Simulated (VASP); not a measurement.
# MgO in VASP: further runs

Runs on MgO. Level: LDA. Tasks: single point.

Program: VASP 6.6.1. These are calculated values, not measurements. Logs are shortened: lines on timing, memory, paths and dates and some standing lists are left out, and cuts for length are marked.

## (1) The cell of the first run

The cell holds a slab with vacuum, 2 atoms: a = 3.124 Å, b = 3.124 Å, c = 28.000 Å, α = 90.00°, β = 90.00°, γ = 120.00°.

## (2) Single point, LDA

INCAR

```
ALGO = Normal
DIPOL = 0.5 0.5 0.500
EDIFF = 1E-6
ENCUT = 520
GGA_COMPAT = F
IDIPOL = 3
ISIF = 2
ISMEAR = 0
LASPH = T
LCHARG = T
LDIPOL = T
LELF = T
LREAL = F
LVACPOTAV = T
LVHAR = T
LWAVE = F
NBANDS = 11
NELM = 120
NELMDL = -8
PREC = Accurate
SIGMA = 0.02
```

KPOINTS

```
k-points
0
Gamma
  9 9 1
```

POSCAR

```
MgO
1.0
    3.1240000000      0.0000000000      0.0000000000
   -1.5620000000      2.7054633614      0.0000000000
    0.0000000000      0.0000000000     28.0000000000
Mg O
1 1
Direct
    0.3333333333      0.6666666667      0.5178571429
    0.6666666667      0.3333333333      0.4821428571
```

Potentials or basis: VASP PAW LDA potentials, release 64 (Mg, O).

Command:

```bash
> cat potpaw_LDA.64/Mg/POTCAR potpaw_LDA.64/O/POTCAR > POTCAR
> mpirun -np 1 vasp_std > vasp.out
```

OUTCAR:

```text
EDIFF = 1E-6
   ENCUT = 520
   ISIF = 2
   ISMEAR = 0
   LASPH = T
   LREAL = F
   NELM = 120
   NELMDL = -8
   PREC = Accurate

 ion  position               nearest neighbor table
   1  0.333  0.667  0.518-   2 2.06   2 2.06   2 2.06
   2  0.667  0.333  0.482-   1 2.06   1 2.06   1 2.06

  LATTYP: Found a hexagonal cell.
 ALAT       =     3.1240000000
 C/A-ratio  =     8.9628681178

  Lattice vectors:

 A1 = (   3.1240000000,   0.0000000000,   0.0000000000)
 A2 = (  -1.5620000000,   2.7054633614,   0.0000000000)
 A3 = (   0.0000000000,   0.0000000000,  28.0000000000)

Analysis of symmetry for initial positions (statically):
=====================================================================
 Subroutine PRICEL returns:
 Original cell was already a primitive cell.

 Routine SETGRP: Setting up the symmetry group for a
 hexagonal supercell.

 Subroutine GETGRP returns: Found  6 space group operations
 (whereof  6 operations were pure point group operations)
 out of a pool of 24 trial point group operations.

The static configuration has the point symmetry C_3v.

Analysis of symmetry for dynamics (positions and initial velocities):
=====================================================================
 Subroutine PRICEL returns:
 Original cell was already a primitive cell.

 Routine SETGRP: Setting up the symmetry group for a
 hexagonal supercell.

 Subroutine GETGRP returns: Found  6 space group operations
 (whereof  6 operations were pure point group operations)
 out of a pool of 24 trial point group operations.

The dynamic configuration has the point symmetry C_3v.

 Subroutine INISYM returns: Found  6 space group operations
 (whereof  6 operations are pure point group operations),
 and found     1 'primitive' translations

----------------------------------------------------------------------------------------

                                     Primitive cell

  volume of cell :     236.6523

  direct lattice vectors                    reciprocal lattice vectors
     3.124000000  0.000000000  0.000000000     0.320102433  0.184811226  0.000000000
    -1.562000000  2.705463361  0.000000000     0.000000000  0.369622451  0.000000000
     0.000000000  0.000000000 28.000000000     0.000000000  0.000000000  0.035714286

  length of vectors
     3.124000000  3.124000000 28.000000000     0.369622451  0.369622451  0.035714286

  position of ions in fractional coordinates (direct lattice)
     0.333333333  0.666666667  0.517857143
     0.666666667  0.333333333  0.482142857

  ion indices of the primitive-cell ions
   primitive index   ion index
                 1           1
                 2           2

----------------------------------------------------------------------------------------

 KPOINTS: k-points

Automatic generation of k-mesh.
 Grid dimensions read from file:
 generate k-points for:    9    9    1

 Generating k-lattice:

  Cartesian coordinates                     Fractional coordinates (reciprocal lattice)
     0.035566937  0.020534581  0.000000000     0.111111111  0.000000000  0.000000000
     0.000000000  0.041069161  0.000000000     0.000000000  0.111111111  0.000000000
     0.000000000  0.000000000  0.035714286     0.000000000  0.000000000  1.000000000

  Length of vectors
     0.041069161  0.041069161  0.035714286

  Shift w.r.t. Gamma in fractional coordinates (k-lattice)
     0.000000000  0.000000000  0.000000000

 Subroutine IBZKPT returns following result:
 ===========================================

 Found     12 irreducible k-points:

 Following reciprocal coordinates:
            Coordinates               Weight
  0.000000  0.000000  0.000000      1.000000
  0.111111 -0.000000  0.000000      6.000000
  0.222222  0.000000  0.000000      6.000000
  0.333333 -0.000000  0.000000      6.000000
  0.444444  0.000000  0.000000      6.000000
  0.111111  0.111111  0.000000      6.000000
  0.222222  0.111111  0.000000     12.000000
  0.333333  0.111111  0.000000     12.000000
  0.444444  0.111111  0.000000      6.000000
  0.222222  0.222222  0.000000      6.000000
  0.333333  0.222222  0.000000     12.000000
  0.333333  0.333333  0.000000      2.000000
   k-points           NKPTS =     12   k-points in BZ     NKDIM =     12   number of bands    NBANDS=     11
   number of dos      NEDOS =    301   number of ions     NIONS =      2
   total plane-waves  NPLWV = 120960
   dimension x,y,z NGX =    24 NGY =   24 NGZ =  210
   dimension x,y,z NGXF=    48 NGYF=   48 NGZF=  420
   ions per type =               1   1
   NGX,Y,Z   is equivalent  to a cutoff of  12.77, 12.77, 12.47 a.u.
   NGXF,Y,Z  is equivalent  to a cutoff of  25.54, 25.54, 24.94 a.u.
 SYSTEM =  unknown system
   PREC   = accura    normal or accurate (medium, high low for compatibility)
   ISTART =      0    job   : 0-new  1-cont  2-samecut
   ICHARG =      2    charge: 1-file 2-atom 10-const
   ISPIN  =      1    spin polarized calculation?
   LNONCOLLINEAR =      F non collinear calculations
   LSORBIT =      F    spin-orbit coupling
   LASPH  =      T    aspherical Exc in radial PAW
   ENCUT  =  520.0 eV  38.22 Ry    6.18 a.u.   5.81  5.81 52.06*2*pi/ulx,y,z
   NELM   =    120;   NELMIN=  2; NELMDL= -8     # of ELM steps
   EDIFF  = 0.1E-05   stopping-criterion for ELM
   LREAL  =      F    real-space projection
   EDIFFG = 0.1E-04   stopping-criterion for IOM
   NSW    =      0    number of steps for IOM
   IBRION =     -1    ionic relax: 0-MD 1-quasi-New 2-CG
   NFREE  =      0    steps in history (QN), initial steepest desc. (CG)
   ISIF   =      2    stress and relaxation
   ISYM   =      2    0-nonsym 1-usesym 2-fastsym
   POTIM  = 0.5000    time-step for ionic-motion
   TEBEG  =    0.0;   TEEND  =   0.0 temperature during run
   PSTRESS=    0.0 pullay stress
   NELECT =       8.0000    total number of electrons
   NUPDOWN=      -1.0000    fix difference up-down
   EMIN   =  10.00;   EMAX   =-10.00  energy-range for DOS
   EFERMI =   0.00;   METHOD = LEGACY
   ISMEAR =     0;   SIGMA  =   0.02  broadening in eV -4-tet -1-fermi 0-gaus
   EFERMI_NEDOS =   21; number of points for ismear=-14 and -15
   IALGO  =     38    algorithm
   IMIX   =      4    mixing-type and parameters
     AMIX     =   0.40;   BMIX     =  1.00
     AMIX_MAG =   1.60;   BMIX_MAG =  1.00
  volume/ion in A,a.u.               =     118.33       798.50
  Fermi-wavevector in a.u.,A,eV,Ry     =   0.529340  1.000307  3.812362  0.280201
  Thomas-Fermi vector in A             =   1.551391
   LORBIT       =      0    0 simple, 1 ext, 2 COOP (PROOUT), +10 PAW based schemes
   GGA     = CA    functional components
   LHFCALC =     F    Hartree Fock is set to
   AEXX    =    0.0000 exact exchange contribution
   IVDW    =     0    specifies the selected vdW correction
   LEPSILON=     F    determine dielectric tensor
   LRPA    =     F    only Hartree local field effects (RPA)
 non-spin polarized calculation
 Gauss-broadening in eV      SIGMA  =   0.02
  energy-cutoff  :      520.00
  volume of cell :      236.65
 maximum number of plane-waves:      6414
 NGX is ok and might be reduce to    24
   NGX = 11   NGY = 11   NGZ =105

 number of electron       8.0000000 magnetization

 dipolmoment           0.000000      0.000000     -0.293280 electrons x Angstroem

 Free energy of the ion-electron system (eV)
  ---------------------------------------------------
  ext. energy  EPLUGINS =         0.00000000
  ---------------------------------------------------
  free energy    TOTEN  =        -9.59386875 eV

  energy without entropy =       -9.59358974  energy(sigma->0) =       -9.59372925

 E-fermi :  -5.0995     XC(G=0):  -1.6685

 val. band max:       -5.0995255583   @ k =   0.0000   0.0000   0.0000
 cond. band min:      -5.0209201673   @ k =   0.1111  -0.0000   0.0000
 fundamental gap:      0.0786053910
 Fermi energy:        -5.0995208731

 k-point     1 :       0.0000    0.0000    0.0000
  band No.  band energies     occupation
      1     -20.7003      2.00000
      2      -8.3657      2.00000
      3      -5.2461      2.00000
      4      -5.0995      1.00029
      5      -5.0995      1.00026
      6      -2.6065      0.00000
      7      -1.9276      0.00000
      8      -0.9541      0.00000
      9       0.3427      0.00000
     10       1.7472      0.00000
     11       3.0174      0.00000

 k-point     2 :       0.1111   -0.0000    0.0000
  band No.  band energies     occupation
      1     -20.6424      2.00000
      2      -8.1995      2.00000
      3      -5.5317      2.00000
      4      -5.1548      1.99991
      5      -5.0209      0.00000
      6      -2.3512      0.00000
      7      -1.6718      0.00000
      8      -0.6928      0.00000
      9       0.6157      0.00000
     10       2.0472      0.00000
     11       3.3008      0.00000

 k-point     3 :       0.2222    0.0000    0.0000
  band No.  band energies     occupation
      1     -20.4920      2.00000
      2      -7.7677      2.00000
      3      -6.2274      2.00000
      4      -5.2907      2.00000
      5      -4.6234      0.00000
      6      -1.6128      0.00000
      7      -0.9190      0.00000
      8       0.0596      0.00000
      9       1.3751      0.00000
     10       2.8100      0.00000
     11       3.9701      0.00000
[... 99 lines left out ...]
 k-point    11 :       0.3333    0.2222    0.0000
  band No.  band energies     occupation
      1     -20.1407      2.00000
      2      -7.3379      2.00000
      3      -6.3222      2.00000
      4      -6.2015      2.00000
      5      -2.1739      0.00000
      6      -0.2803      0.00000
      7       1.6452      0.00000
      8       2.1518      0.00000
      9       2.8494      0.00000
     10       3.7746      0.00000
     11       4.2664      0.00000

 k-point    12 :       0.3333    0.3333    0.0000
  band No.  band energies     occupation
      1     -20.1087      2.00000
      2      -6.9890      2.00000
      3      -6.8193      2.00000
      4      -6.1512      2.00000
      5      -0.9245      0.00000
      6      -0.6389      0.00000
      7       0.2113      0.00000
      8       3.7327      0.00000
      9       4.1232      0.00000
     10       4.1400      0.00000
     11       4.7558      0.00000

------------------------ aborting loop because EDIFF is reached ----------------------------------------

  FORCE on cell =-STRESS in cart. coord.  units (eV):
  Direction    XX          YY          ZZ          XY          YZ          ZX
  --------------------------------------------------------------------------------------
  -------------------------------------------------------------------------------------
  Total       -0.5847868     -0.5847868     -4.6805754      0.0000000      0.0000000      0.0000000
  in kB       -3.9591090     -3.9591090    -31.6883130      0.0000000      0.0000000      0.0000000
  external PRESSURE =     -13.2021770 kB  Pullay stress =       0.0000000 kB

 VOLUME and BASIS-vectors are now :
 -----------------------------------------------------------------------------
  energy-cutoff  :      520.00
  volume of cell :      236.65
      direct lattice vectors                 reciprocal lattice vectors
     3.124000000  0.000000000  0.000000000     0.320102433  0.184811226  0.000000000
    -1.562000000  2.705463361  0.000000000     0.000000000  0.369622451  0.000000000
     0.000000000  0.000000000 28.000000000     0.000000000  0.000000000  0.035714286

 POSITION                                       TOTAL-FORCE (eV/Angst)
 -----------------------------------------------------------------------------------
     -0.00000      1.80364     14.50000         0.000000      0.000000     -4.693196
      1.56200      0.90182     13.50000        -0.000000     -0.000000      4.693196
 -----------------------------------------------------------------------------------
    total drift:                               -0.000000      0.000000      0.000004

  FREE ENERGIE OF THE ION-ELECTRON SYSTEM (eV)
  ---------------------------------------------------
  free  energy   TOTEN  =        -9.5938687545 eV

  energy  without entropy=       -9.5935897380  energy(sigma->0) =       -9.59372925

 vacuum level on the upper side and lower side of the slab        -2.357         3.923
```

It took 56 s on 1 thread of Intel Xeon 8481C, shared host; peak memory 0.26 GiB.

Results:

* Free energy: -9.5939 eV
* Largest force: 4.693 eV/Å
* Band gap on the k mesh: zero (filled and empty bands touch)

Forces in eV/Å, atoms in the order of the input:
```
Mg   0.000  0.000 -4.693
O    0.000  0.000  4.693
```

## (3) Single point, LDA

This run uses another cell than the first one.

INCAR

```
SYSTEM = MgO
  PREC = Accurate
  ENCUT = 520
  EDIFF = 1E-6
  ISMEAR = 0
  SIGMA = 0.02
  LREAL = .False.
  LASPH = .True.
  NELM = 120
  ALGO = Normal
  ISIF = 2
  LWAVE = .False.
  LCHARG = .True.
  LDIPOL = .True.
  IDIPOL = 3
  DIPOL = 0.5 0.5 0.500
  LELF = .True.
  LVHAR = .True.
  LVACPOTAV = .True.
  NBANDS = 11
  GGA_COMPAT = .False.
  NELMDL = -8
```

KPOINTS

```
Automatic mesh
0
Gamma
  9 9 1
  0 0 0
```

POSCAR

```
MgO
1.0
    3.2910000000      0.0000000000      0.0000000000
   -1.6455000000      2.8500896038      0.0000000000
    0.0000000000      0.0000000000     28.0000000000
Mg O
1 1
Direct
    0.3333333333      0.6666666667      0.5101964286
    0.6666666667      0.3333333333      0.4898035714
```

Potentials or basis: VASP PAW LDA potentials, release 64 (Mg, O).

Command:

```bash
> cat potpaw_LDA.64/Mg/POTCAR potpaw_LDA.64/O/POTCAR > POTCAR
> mpirun -np 1 vasp_std > vasp.out
```

Run time: 55 s. Hardware: 1 thread of Intel Xeon 8481C, shared host; peak memory 0.27 GiB.

The run converged. Its results:

```
Free energy            : -11.1600 eV
Largest force          : 3.021 eV/Å
Band gap on the k mesh : 1.69 eV
```

Forces on the atoms (eV/Å):
```
Mg   0.000  0.000 -3.021
O    0.000  0.000  3.021
```

Levels at points of the mesh, in eV from the valence-band top:
```
           k point  band 1  band 2  band 3  band 4  band 5  band 6  band 7  band 8  band 9
(0.00, 0.00, 0.00)  -14.93   -1.49    0.00    0.00    1.69    3.87    4.37    5.36    6.47
```

The gap in the log of VASP goes by the Fermi energy; the results here count the filled bands.